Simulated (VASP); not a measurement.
# GaN (Cm) in VASP: further runs

The runs below take GaN through single point, with PBE.

Program: VASP 6.6.1. These are calculated values, not measurements. Logs are shortened: lines on timing, memory, paths and dates and some standing lists are left out, and cuts for length are marked.

## 1. The cell of the first run

Symmetry: Cm, No. 8, monoclinic system. The conventional cell has a = 5.520 Å, b = 3.187 Å, c = 15.781 Å, α = 90.00°, β = 98.38°, γ = 90.00°. Ga (site symmetry m) has 5 N at 1.95 to 2.56 Å within 2.6 Å. Within 2.6 Å of Ga (site symmetry m) lie 4 N at 1.95 Å. Within 2.6 Å of Ga (site symmetry m) lie 4 N at 1.95 Å. Ga (site symmetry m) has 4 N at 1.95 Å within 2.6 Å. Within 2.6 Å of Ga (site symmetry m) lie 4 N at 1.95 Å. Ga (site symmetry m) has 4 N at 1.95 Å within 2.6 Å. N (site symmetry m) has 4 Ga at 1.95 Å within 2.6 Å. Within 2.6 Å of N (site symmetry m) lie 4 Ga at 1.95 Å.

## 2. Single point, PBE

The input, INCAR:

```
PREC = Accurate ; ENCUT = 520
EDIFF = 1E-7 ; ISMEAR = 0
SIGMA = 0.05 ; LREAL = False
LASPH = True ; NELM = 60
ALGO = Normal ; ISIF = 2
LWAVE = False ; LCHARG = True
GGA = PE ; LELF = True
LVHAR = True ; NBANDS = 66
```

The input, KPOINTS:

```
regular mesh
0
Gamma
  10 10 2
```

The input, POSCAR:

```
GaN
1.0
    2.2535006075     -2.2535006075      0.0000000000
    2.2535006075      0.0000000000     -2.2535006075
   11.6429362387      7.6995355256      7.6995355256
Ga N
6 6
Direct
    0.6302298600      0.6302298600      0.0624666667
   -0.5225201400     -0.5225201400      0.8958000000
    0.1996798600      0.1996798600      0.2291333333
    0.3385798600      0.3385798600      0.5624666667
   -0.2308701400     -0.2308701400      0.3958000000
   -0.0919701400     -0.0919701400      0.7291333333
    0.4114923600      0.4114923600      0.4374666667
    0.8420423600      0.8420423600      0.2708000000
   -0.0190576400     -0.0190576400      0.6041333333
    0.1198423600      0.1198423600      0.9374666667
   -0.4496076400     -0.4496076400      0.7708000000
    0.2725923600      0.2725923600      0.1041333333
```

Potentials or basis: VASP PAW PBE potentials, release 64 (Ga_d, N).

Started as:

```
$ cat potpaw_PBE.64/Ga_d/POTCAR potpaw_PBE.64/N/POTCAR > POTCAR
$ mpirun -np 1 vasp_std > vasp.out
```

OUTCAR:

```text
PREC = Accurate
   ENCUT = 520
   EDIFF = 1E-7
   ISMEAR = 0
   LREAL = False
   LASPH = True
   NELM = 60
   ISIF = 2
   GGA = PE

 ion  position               nearest neighbor table
   1  0.630  0.630  0.062-  12 1.95  12 1.95  12 1.95
   2  0.477  0.477  0.896-  11 1.95  10 1.95  10 1.95  10 1.95
   3  0.200  0.200  0.229-  12 1.95   8 1.95   8 1.95   8 1.95
   4  0.339  0.339  0.562-   9 1.95   9 1.95   9 1.95   7 1.95
   5  0.769  0.769  0.396-   8 1.95   7 1.95   7 1.95   7 1.95
   6  0.908  0.908  0.729-   9 1.95  11 1.95  11 1.95  11 1.95
   7  0.411  0.411  0.437-   4 1.95   5 1.95   5 1.95   5 1.95
   8  0.842  0.842  0.271-   5 1.95   3 1.95   3 1.95   3 1.95
   9  0.981  0.981  0.604-   4 1.95   4 1.95   4 1.95   6 1.95
  10  0.120  0.120  0.937-   2 1.95   2 1.95   2 1.95
  11  0.550  0.550  0.771-   2 1.95   6 1.95   6 1.95   6 1.95
  12  0.273  0.273  0.104-   1 1.95   1 1.95   1 1.95   3 1.95

  LATTYP: Found a base centered monoclinic cell.
 ALAT       =     5.5199266234
 B/A-ratio  =     0.5773502692
 C/A-ratio  =     2.8589576579
 COS(beta)  =    -0.1457524209

  Lattice vectors:

 A1 = (   2.2535006075,  -2.2535006075,   0.0000000000)
 A2 = (   2.2535006075,   0.0000000000,  -2.2535006075)
 A3 = (   7.1359350237,   9.9530361331,   9.9530361331)

Analysis of symmetry for initial positions (statically):
=====================================================================
 Subroutine PRICEL returns:
 Original cell was already a primitive cell.

 Routine SETGRP: Setting up the symmetry group for a
 base centered monoclinic supercell.

 Subroutine GETGRP returns: Found  2 space group operations
 (whereof  2 operations were pure point group operations)
 out of a pool of  4 trial point group operations.

The static configuration has the point symmetry C_1h.

Analysis of symmetry for dynamics (positions and initial velocities):
=====================================================================
 Subroutine PRICEL returns:
 Original cell was already a primitive cell.

 Routine SETGRP: Setting up the symmetry group for a
 base centered monoclinic supercell.

 Subroutine GETGRP returns: Found  2 space group operations
 (whereof  2 operations were pure point group operations)
 out of a pool of  4 trial point group operations.

The dynamic configuration has the point symmetry C_1h.

 Subroutine INISYM returns: Found  2 space group operations
 (whereof  2 operations are pure point group operations),
 and found     1 'primitive' translations

----------------------------------------------------------------------------------------

                                     Primitive cell

  volume of cell :     137.3265

  direct lattice vectors                    reciprocal lattice vectors
     2.253500607 -2.253500607  0.000000000     0.126347869 -0.317406171  0.126347869
     2.253500607  0.000000000 -2.253500607     0.126347869  0.126347869 -0.317406171
    11.642936239  7.699535526  7.699535526     0.036979503  0.036979503  0.036979503

  length of vectors
     3.186931122  3.186931122 15.941256502     0.364244761  0.364244761  0.064050379

  position of ions in fractional coordinates (direct lattice)
     0.630229860  0.630229860  0.062466667
     0.477479860  0.477479860  0.895800000
     0.199679860  0.199679860  0.229133333
     0.338579860  0.338579860  0.562466667
     0.769129860  0.769129860  0.395800000
     0.908029860  0.908029860  0.729133333
     0.411492360  0.411492360  0.437466667
     0.842042360  0.842042360  0.270800000
     0.980942360  0.980942360  0.604133333
     0.119842360  0.119842360  0.937466667
     0.550392360  0.550392360  0.770800000
     0.272592360  0.272592360  0.104133333

  ion indices of the primitive-cell ions
   primitive index   ion index
                 1           1
                 2           2
                 3           3
                 4           4
                 5           5
                 6           6
                 7           7
                 8           8
                 9           9
                10          10
                11          11
                12          12

----------------------------------------------------------------------------------------

 KPOINTS: regular mesh

Automatic generation of k-mesh.
 Grid dimensions read from file:
 generate k-points for:   10   10    2

 Generating k-lattice:

  Cartesian coordinates                     Fractional coordinates (reciprocal lattice)
     0.012634787 -0.031740617  0.012634787     0.100000000  0.000000000  0.000000000
     0.012634787  0.012634787 -0.031740617     0.000000000  0.100000000  0.000000000
     0.018489752  0.018489752  0.018489752     0.000000000  0.000000000  0.500000000

  Length of vectors
     0.036424476  0.036424476  0.032025189

  Shift w.r.t. Gamma in fractional coordinates (k-lattice)
     0.000000000  0.000000000  0.000000000

 Subroutine IBZKPT returns following result:
 ===========================================

 Found     62 irreducible k-points:

 Following reciprocal coordinates:
            Coordinates               Weight
  0.000000  0.000000  0.000000      1.000000
  0.100000  0.000000  0.000000      4.000000
  0.200000  0.000000  0.000000      4.000000
  0.300000  0.000000  0.000000      4.000000
  0.400000  0.000000  0.000000      4.000000
  0.500000  0.000000  0.000000      2.000000
[... 16 lines left out ...]
  0.300000  0.300000  0.000000      2.000000
  0.400000  0.300000  0.000000      4.000000
 [... further k-points ...]
   k-points           NKPTS =     62   k-points in BZ     NKDIM =     62   number of bands    NBANDS=     66
   number of dos      NEDOS =    301   number of ions     NIONS =     12
   total plane-waves  NPLWV =  69120
   dimension x,y,z NGX =    24 NGY =   24 NGZ =  120
   dimension x,y,z NGXF=    48 NGYF=   48 NGZF=  240
   ions per type =               6   6
   NGX,Y,Z   is equivalent  to a cutoff of  12.52, 12.52, 12.51 a.u.
   NGXF,Y,Z  is equivalent  to a cutoff of  25.04, 25.04, 25.03 a.u.
 SYSTEM =  unknown system
   PREC   = accura    normal or accurate (medium, high low for compatibility)
   ISTART =      0    job   : 0-new  1-cont  2-samecut
   ICHARG =      2    charge: 1-file 2-atom 10-const
   ISPIN  =      1    spin polarized calculation?
   LNONCOLLINEAR =      F non collinear calculations
   LSORBIT =      F    spin-orbit coupling
   LASPH  =      T    aspherical Exc in radial PAW
   ENCUT  =  520.0 eV  38.22 Ry    6.18 a.u.   5.93  5.93 29.64*2*pi/ulx,y,z
   NELM   =     60;   NELMIN=  2; NELMDL= -5     # of ELM steps
   EDIFF  = 0.1E-06   stopping-criterion for ELM
   LREAL  =      F    real-space projection
   EDIFFG = 0.1E-05   stopping-criterion for IOM
   NSW    =      0    number of steps for IOM
   IBRION =     -1    ionic relax: 0-MD 1-quasi-New 2-CG
   NFREE  =      0    steps in history (QN), initial steepest desc. (CG)
   ISIF   =      2    stress and relaxation
   ISYM   =      2    0-nonsym 1-usesym 2-fastsym
   POTIM  = 0.5000    time-step for ionic-motion
   TEBEG  =    0.0;   TEEND  =   0.0 temperature during run
   PSTRESS=    0.0 pullay stress
   NELECT =     108.0000    total number of electrons
   NUPDOWN=      -1.0000    fix difference up-down
   EMIN   =  10.00;   EMAX   =-10.00  energy-range for DOS
   EFERMI =   0.00;   METHOD = LEGACY
   ISMEAR =     0;   SIGMA  =   0.05  broadening in eV -4-tet -1-fermi 0-gaus
   EFERMI_NEDOS =   21; number of points for ismear=-14 and -15
   IALGO  =     38    algorithm
   IMIX   =      4    mixing-type and parameters
     AMIX     =   0.40;   BMIX     =  1.00
     AMIX_MAG =   1.60;   BMIX_MAG =  1.00
  volume/ion in A,a.u.               =      11.44        77.23
  Fermi-wavevector in a.u.,A,eV,Ry     =   1.511117  2.855596 31.068543  2.283473
  Thomas-Fermi vector in A             =   2.621216
   LORBIT       =      0    0 simple, 1 ext, 2 COOP (PROOUT), +10 PAW based schemes
   GGA     = PE    functional components
   LHFCALC =     F    Hartree Fock is set to
   AEXX    =    0.0000 exact exchange contribution
   IVDW    =     0    specifies the selected vdW correction
   LEPSILON=     F    determine dielectric tensor
   LRPA    =     F    only Hartree local field effects (RPA)
 non-spin polarized calculation
 Gauss-broadening in eV      SIGMA  =   0.05
  energy-cutoff  :      520.00
  volume of cell :      137.33
 maximum number of plane-waves:      3726
   NGX = 11   NGY = 11   NGZ = 59

 number of electron     107.9999965 magnetization

 Free energy of the ion-electron system (eV)
  ---------------------------------------------------
  ext. energy  EPLUGINS =         0.00000000
  ---------------------------------------------------
  free energy    TOTEN  =       -71.73541146 eV

  energy without entropy =      -71.73541146  energy(sigma->0) =      -71.73541146

 E-fermi :   5.7242     XC(G=0): -11.7015

 val. band max:        5.5219638773   @ k =   0.0000   0.0000   0.0000
 cond. band min:       6.8213074152   @ k =   0.0000   0.0000   0.0000
 fundamental gap:      1.2993435378
 Fermi energy:         5.7241520140

 k-point     1 :       0.0000    0.0000    0.0000
  band No.  band energies     occupation
      1     -10.7885      2.00000
      2     -10.4534      2.00000
      3     -10.2582      2.00000
      4      -9.9676      2.00000
      5      -9.7377      2.00000
      6      -9.3682      2.00000
[... 58 lines left out ...]
     65      14.7870      0.00000
     66      14.9107      0.00000

 k-point     2 :       0.1000    0.0000    0.0000
  band No.  band energies     occupation
      1     -10.6983      2.00000
      2     -10.3790      2.00000
      3     -10.1822      2.00000
      4      -9.9222      2.00000
      5      -9.6948      2.00000
      6      -9.3339      2.00000
[... 1576 lines left out ...]
     65      13.5410      0.00000
     66      13.8423      0.00000

 [... further k-points ...]

------------------------ aborting loop because EDIFF is reached ----------------------------------------

  FORCE on cell =-STRESS in cart. coord.  units (eV):
  Direction    XX          YY          ZZ          XY          YZ          ZX
  --------------------------------------------------------------------------------------
  -------------------------------------------------------------------------------------
  Total        4.7531040      2.4174994      2.4174994      0.3455945      1.4803512      0.3455936
  in kB       55.4540936     28.2047775     28.2047775      4.0320243     17.2711423      4.0320137
  external PRESSURE =      37.2878829 kB  Pullay stress =       0.0000000 kB

 VOLUME and BASIS-vectors are now :
 -----------------------------------------------------------------------------
  energy-cutoff  :      520.00
  volume of cell :      137.33
      direct lattice vectors                 reciprocal lattice vectors
     2.253500607 -2.253500607  0.000000000     0.126347869 -0.317406171  0.126347869
     2.253500607  0.000000000 -2.253500607     0.126347869  0.126347869 -0.317406171
    11.642936239  7.699535526  7.699535526     0.036979503  0.036979503  0.036979503

 POSITION                                       TOTAL-FORCE (eV/Angst)
 -----------------------------------------------------------------------------------
      3.56774     -0.93926     -0.93926        -0.520677     -0.220837     -0.220837
     12.58174      5.82124      5.82124        -0.394093      0.004236      0.004236
      3.56774      1.31424      1.31424         0.160202      0.099336      0.099336
      8.07474      3.56774      3.56774         0.096363      0.096618      0.096618
      8.07474      1.31424      1.31424         0.097561      0.097662      0.097662
     12.58174      3.56774      3.56774         0.104373      0.107021      0.107021
      6.94799      2.44099      2.44099        -0.094118     -0.095960     -0.095960
      6.94799      0.18749      0.18749        -0.080983     -0.081722     -0.081722
     11.45499      2.44099      2.44099        -0.095392     -0.099018     -0.099018
     11.45499      6.94799      6.94799         0.632132      0.369216      0.369216
     11.45499      4.69449      4.69449        -0.111417     -0.156675     -0.156675
      2.44099      0.18749      0.18749         0.206049     -0.119876     -0.119876
 -----------------------------------------------------------------------------------
    total drift:                                0.000066      0.001210      0.001210

  FREE ENERGIE OF THE ION-ELECTRON SYSTEM (eV)
  ---------------------------------------------------
  free  energy   TOTEN  =       -71.7354114618 eV

  energy  without entropy=      -71.7354114618  energy(sigma->0) =      -71.73541146
```

It took 25 min on 1 thread of Intel Xeon 8259CL, shared host; peak memory 0.5 GiB.

What came out:

| Quantity | Value |
| --- | --- |
| Free energy | -71.7354 eV |
| Pressure | 3.7 GPa |
| Largest force | 0.820 eV/Å |
| Band gap on the k mesh | 1.30 eV |

Forces on the atoms (eV/Å):
```
Ga  -0.521 -0.221 -0.221
Ga  -0.394  0.004  0.004
Ga   0.160  0.099  0.099
Ga   0.096  0.097  0.097
Ga   0.098  0.098  0.098
Ga   0.104  0.107  0.107
N   -0.094 -0.096 -0.096
N   -0.081 -0.082 -0.082
N   -0.095 -0.099 -0.099
N    0.632  0.369  0.369
N   -0.111 -0.157 -0.157
N    0.206 -0.120 -0.120
```

Stress tensor (GPa, compression positive):
```
5.55 0.40 0.40
0.40 2.82 1.73
0.40 1.73 2.82
```

Caveat: the cell stands under pressure.

## 3. Single point, PBE

The input, INCAR:

```
SYSTEM = GaN
ALGO = Normal
EDIFF = 1E-6
ENCUT = 520
GGA = PE
ISIF = 2
ISMEAR = 0
LASPH = .True.
LCHARG = .False.
LREAL = .False.
LWAVE = .False.
NBANDS = 66
NELM = 100
PREC = Accurate
SIGMA = 0.05
```

The input, KPOINTS:

```
k-points
0
Gamma
  10 10 2
  0 0 0
```

The input, POSCAR:

```
GaN
1.0
    2.2535006075     -2.2535006075      0.0000000000
    2.2535006075      0.0000000000     -2.2535006075
    9.7653195325      8.6383438787      8.6383438787
Ga N
6 6
Direct
    0.6562534733      0.6562534733      0.0624666667
   -0.1493298600     -0.1493298600      0.8958000000
    0.2951368067      0.2951368067      0.2291333333
    0.5729034733      0.5729034733      0.5624666667
   -0.0659798600     -0.0659798600      0.3958000000
    0.2117868067      0.2117868067      0.7291333333
    0.5937409733      0.5937409733      0.4374666667
    0.9548576400      0.9548576400      0.2708000000
    0.2326243067      0.2326243067      0.6041333333
    0.5103909733      0.5103909733      0.9374666667
   -0.1284923600     -0.1284923600      0.7708000000
    0.3159743067      0.3159743067      0.1041333333
```

Potentials or basis: VASP PAW PBE potentials, release 64 (Ga_d, N).

Started as:

```
$ cat potpaw_PBE.64/Ga_d/POTCAR potpaw_PBE.64/N/POTCAR > POTCAR
$ mpirun -np 1 vasp_std > vasp.out
```

Run time: 19 min. Hardware: 1 thread of Intel Xeon 8259CL, shared host; peak memory 0.5 GiB.

The run converged. Its results:

```
Free energy            : -72.0293 eV
Pressure               : 4.7 GPa
Largest force          : 1.423 eV/Å
Band gap on the k mesh : 1.27 eV
```

Forces in eV/Å, atoms in the order of the input:
```
Ga  -1.154  0.212  0.212
Ga  -0.009 -0.366 -0.366
Ga   0.027  0.132  0.132
Ga   0.050  0.053  0.053
Ga   0.048  0.056  0.056
Ga   0.042  0.067  0.067
N   -0.053 -0.050 -0.050
N   -0.068 -0.024 -0.024
N   -0.046 -0.056 -0.056
N    1.371 -0.270 -0.270
N   -0.002 -0.115 -0.115
N   -0.206  0.363  0.363
```

Stress tensor (GPa, compression positive):
```
-0.19 -0.32 -0.32
-0.32  7.13  3.39
-0.32  3.39  7.13
```

Levels at points of the mesh, in eV from the valence-band top:
```tsv
k point	band 51	band 52	band 53	band 54	band 55	band 56	band 57	band 58
(0.00, 0.00, 0.00)	-0.43	-0.28	-0.21	0.00	1.27	2.80	3.07	4.10
(0.50, 0.00, 0.00)	-1.88	-1.62	-1.30	-0.71	2.77	3.76	4.16	4.47
(0.50, 0.50, 0.00)	-1.78	-1.66	-1.32	-1.19	3.04	3.48	4.15	4.50
(0.00, 0.00, 0.50)	-0.43	-0.40	-0.22	-0.21	1.80	2.16	3.60	3.76
(0.50, 0.00, 0.50)	-1.68	-1.59	-1.30	-0.86	2.96	3.41	4.23	4.82
(0.50, 0.50, 0.50)	-1.90	-1.44	-1.44	-1.26	3.16	3.42	4.09	4.73
```

Caveat: the cell stands under pressure; forces of over 1 eV/Å act on the atoms, so gaps and moduli don't describe the material at rest.

## 4. Single point, PBE

The input, INCAR:

```
PREC = Accurate
ENCUT = 520
EDIFF = 1E-6
ISMEAR = 0
SIGMA = 0.05
LREAL = False
LASPH = True
NELM = 80
ALGO = Normal
ISIF = 2
LWAVE = False
LCHARG = True
GGA = PE
LELF = True
LVHAR = True
NBANDS = 66
```

The input, KPOINTS:

```
Automatic mesh
0
Gamma
  10 10 2
```

The input, POSCAR:

```
GaN
1.0
    2.2535006075     -2.2535006075      0.0000000000
    2.2535006075      0.0000000000     -2.2535006075
   12.7696865425      7.1361603738      7.1361603738
Ga N
6 6
Direct
    0.6146131933      0.6146131933      0.0624666667
   -0.7464701400     -0.7464701400      0.8958000000
    0.1423965267      0.1423965267      0.2291333333
    0.1979631933      0.1979631933      0.5624666667
   -0.3298201400     -0.3298201400      0.3958000000
   -0.2742534733     -0.2742534733      0.7291333333
    0.3021256933      0.3021256933      0.4374666667
    0.7743423600      0.7743423600      0.2708000000
   -0.1700909733     -0.1700909733      0.6041333333
   -0.1145243067     -0.1145243067      0.9374666667
   -0.6423076400     -0.6423076400      0.7708000000
    0.2465590267      0.2465590267      0.1041333333
```

Started as:

```
$ cat potpaw_PBE.64/Ga_d/POTCAR potpaw_PBE.64/N/POTCAR > POTCAR
$ mpirun -np 1 vasp_std > vasp.out
```

Run time: 16 min. Hardware: 1 thread of Intel Xeon 8259CL, shared host; peak memory 0.5 GiB.

The run converged. Its results:

```
Free energy            : -72.2697 eV
Pressure               : 4.2 GPa
Largest force          : 1.388 eV/Å
Band gap on the k mesh : 1.47 eV
```

Forces in eV/Å, atoms in the order of the input:
```
Ga   0.394 -0.777 -0.777
Ga   0.086 -0.159 -0.159
Ga   0.081  0.068  0.068
Ga   0.057  0.055  0.055
Ga   0.060  0.055  0.055
Ga   0.074  0.054  0.054
N   -0.055 -0.055 -0.055
N   -0.028 -0.057 -0.057
N   -0.064 -0.053 -0.053
N   -0.483  0.920  0.920
N   -0.166 -0.037 -0.037
N    0.043 -0.014 -0.014
```

Stress tensor (GPa, compression positive):
```
 5.32  1.55  1.55
 1.55  3.59 -2.52
 1.55 -2.52  3.59
```

Levels at points of the mesh, in eV from the valence-band top:
```
           k point  band 50  band 51  band 52  band 53  band 54  band 55  band 56  band 57  band 58  band 59
(0.00, 0.00, 0.00)    -0.33    -0.32    -0.15    -0.03     0.00     1.47     3.07     3.20     4.23     4.29
(0.50, 0.00, 0.00)    -1.88    -1.66    -1.55    -1.23    -1.09     3.53     3.74     3.91     4.87     5.18
(0.50, 0.50, 0.00)    -2.00    -1.64    -1.54    -1.06    -0.76     2.82     4.04     4.24     4.73     5.37
(0.00, 0.00, 0.50)    -0.51    -0.34    -0.25    -0.10    -0.04     2.07     2.27     3.84     3.89     4.37
(0.50, 0.00, 0.50)    -2.16    -1.73    -1.50    -1.20    -0.95     3.29     3.75     4.37     4.45     5.18
(0.50, 0.50, 0.50)    -1.98    -1.47    -1.31    -1.12    -0.93     2.97     3.53     4.79     5.01     5.14
```

Caveat: the cell stands under pressure; forces of over 1 eV/Å act on the atoms, so gaps and moduli don't describe the material at rest.

[end of part 1 of 2]
